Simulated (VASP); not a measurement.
Wanted: the native input for a VASP 6.6.1 run.

```
Task                   : single point
Functional             : PBE
Potentials or basis    : VASP PAW PBE potentials, release 64 (H, Si, Cl)
Cutoff                 : 400 eV
k mesh                 : 2 × 2 × 1
Occupations            : gaussian, width 0.02 eV
Spin                   : no spin polarisation
Dipole correction      : no
Further INCAR settings : LREAL = Auto; ALGO = Normal; EDIFF = 1e-06; NBANDS = 82; NELMDL = -8
```

The structure of Si21H8Cl4 lies in POSCAR:

```
Si21H8Cl4
1.0
    7.6791800000      0.0000000000      0.0000000000
    0.0000000000      7.6791800000      0.0000000000
    0.0000000000      0.0000000000     19.2555000000
H Si Cl
8 21 4
Direct
    0.4093920184      0.0000000000      0.0519332139
    0.0906079816      0.0000000000      0.0519332139
    0.9093920184      0.0000000000      0.0519332139
    0.5906079816      0.0000000000      0.0519332139
    0.4093920184      0.5000000000      0.0519332139
    0.0906079816      0.5000000000      0.0519332139
    0.9093920184      0.5000000000      0.0519332139
    0.5906079816      0.5000000000      0.0519332139
    0.2500000000      0.0000000000      0.0968814105
    0.7500000000      0.0000000000      0.0968814105
    0.2500000000      0.5000000000      0.0968814105
    0.7500000000      0.5000000000      0.0968814105
    0.2498644387      0.2502957347      0.1642527590
    0.7498855347      0.2503074547      0.1642786217
    0.2499234293      0.7493759750      0.1702747267
    0.7499537711      0.7493649061      0.1702831918
   -0.0001026151      0.2414671879      0.2328734128
    0.4998093546      0.2414520821      0.2328655709
   -0.0000586000      0.7533836946      0.2435766404
    0.4998999893      0.7533902057      0.2435510893
   -0.0001674658      0.0109315057      0.3127149646
    0.4999132720      0.0109054613      0.3127034354
   -0.0001454582      0.4900170331      0.3096828439
    0.4998157355      0.4900387802      0.3096503337
    0.2498860555      0.0614661982      0.3833519254
    0.7498426915      0.0615417271      0.3833550414
    0.2498527186      0.3457547551      0.3454349666
    0.7497817475      0.3455651515      0.3452888785
    0.8835453785      0.5725386044      0.5956393758
    0.6430609779      0.6158955774      0.5541946976
    0.9422145333      0.3146914124      0.5888587157
    1.0638208767      0.7142309465      0.5421625510
    0.8841415359      0.6476240953      0.6971648620
```

These files were run (other wordings do the same):

INCAR

```
ALGO = Normal ; EDIFF = 1E-6
ENCUT = 400 ; GGA = PE
GGA_COMPAT = False ; ISIF = 2
ISMEAR = 0 ; LASPH = True
LCHARG = False ; LREAL = Auto
LWAVE = False ; NBANDS = 82
NELM = 120 ; NELMDL = -8
PREC = Accurate ; SIGMA = 0.02
```

KPOINTS

```
k-points
0
Gamma
  2 2 1
```

Potentials or basis: VASP PAW PBE potentials, release 64 (H, Si, Cl).

The run is started by

```console
$ cat potpaw_PBE.64/H/POTCAR potpaw_PBE.64/Si/POTCAR potpaw_PBE.64/Cl/POTCAR > POTCAR
$ mpirun -np 1 vasp_std > vasp.out
```

Results of the run:

| Property | Result |
| --- | --- |
| Largest force | 0.637 eV/Å |
| Band gap on the k mesh | 0.72 eV (least direct gap 0.80 eV) |

Caveat: there is no dipole correction, which matters where the two faces differ.

Run time: 16 min on 1 thread of Oxide Virtual Turin-like Processor, with other jobs on the host, peak memory 0.67 GiB.
